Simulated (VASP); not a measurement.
Wanted: the native input for a VASP 6.6.1 run.

* Task: single point
* Functional: PBE
* Potentials or basis: VASP PAW PBE potentials, release 64 (Ga_d, P, N)
* Cutoff: 520 eV
* k mesh: 6 × 4 × 4
* Occupations: gaussian, width 0.2 eV
* Spin: no spin polarisation
* Dipole correction: no
* Further INCAR settings: ALGO = Normal; EDIFF = 1e-07; NBANDS = 46

The structure of Ga2PN lies in POSCAR:

```
Ga2PN
1.0
    1.6096596670     -2.7880123260      0.0000000000
   -4.8289790008     -2.7880123261      0.0000000000
    0.0000000000      0.0000000000     -6.0235027318
Ga P N
4 2 2
Direct
    1.0000000000      0.6666666667      0.2131611803
    0.5000000000      0.1666666667      0.2131611803
    1.0000000000      0.6666666667      0.7868388197
    0.5000000000      0.1666666667      0.7868388197
    0.5000000000      0.8333333333      0.5000000000
    1.0000000000      0.3333333333      0.5000000000
    0.5000000000      0.5000000000      0.0000000000
    0.0000000000      0.0000000000      0.0000000000
```

One way to write it, as run:

INCAR

```
PREC = Accurate
ENCUT = 520
EDIFF = 1E-7
ISMEAR = 0
SIGMA = 0.2
LREAL = F
LASPH = T
NELM = 80
ALGO = Normal
ISIF = 2
LWAVE = F
LCHARG = T
GGA = PE
LELF = T
LVHAR = T
NBANDS = 46
```

KPOINTS

```
regular mesh
0
Gamma
  6 4 4
```

Potentials or basis: VASP PAW PBE potentials, release 64 (Ga_d, P, N).

Launch:

```console
$ cat potpaw_PBE.64/Ga_d/POTCAR potpaw_PBE.64/P/POTCAR potpaw_PBE.64/N/POTCAR > POTCAR
$ mpirun -np 1 vasp_std > vasp.out
```

Results of the run:

```
Pressure               : 0.4 GPa
Largest force          : 0.036 eV/Å
Band gap on the k mesh : zero (band 36 reaches 8.27 eV, above the bottom of band 37 at 6.40 eV)
```

Run time: 100 s on 1 thread of Intel(R) Xeon(R) 6975P-C (Granite Rapids), with other jobs on the host, peak memory 0.3 GiB.
